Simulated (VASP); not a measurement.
Here is a VASP 6.6.1 calculation.

File INCAR:

```
SYSTEM = As
PREC = Accurate ; ENCUT = 500
EDIFF = 1E-6 ; ISMEAR = 0
SIGMA = 0.15 ; LREAL = .FALSE.
LASPH = .TRUE. ; NELM = 120
ALGO = Normal ; ISIF = 2
LWAVE = .FALSE. ; LCHARG = .FALSE.
GGA = PS ; NBANDS = 8
GGA_COMPAT = .FALSE.
```

The input KPOINTS:

```
regular mesh
0
G
  18 18 18
  0 0 0
```

Contents of POSCAR:

```
As
1.0
    2.5684976572      0.0000000000      0.0000000000
    0.0000000000      2.5684976572      0.0000000000
    0.0000000000      0.0000000000      2.8388658316
As
1
Direct
    0.5000000000      0.5000000000      0.5000000000
```

Potentials or basis: VASP PAW PBE potentials, release 64 (As).

The run is started by

```bash
$ cat potpaw_PBE.64/As/POTCAR > POTCAR
$ mpirun -np 1 vasp_std > vasp.out
```

**Question.** What does it give for the band gap on the k mesh?

**Answer.** Zero (an odd number of electrons rules out a gap without spin polarisation).

**Question.** Predict the pressure.

**Answer.** 5.8 GPa.

Stress tensor (GPa, compression positive):
```
12.04  0.00  0.00
 0.00 12.04  0.00
 0.00  0.00 -6.78
```

Caveat: the cell differs from its parent crystal (strain -0.050 along x and y, +0.050 along z); the stress differs along the axes, from -7 to 12 GPa; the PAW data sets were made with another functional, which shifts forces and pressure a little; an odd number of electrons without spin polarisation forces a metal; a magnetic or distorted state may lie lower.

Time and hardware: the PBEsol single point behind this needed 39 s of wall time on one MPI rank of Intel Xeon 8481C. The host was shared with other jobs, which can slow a run.
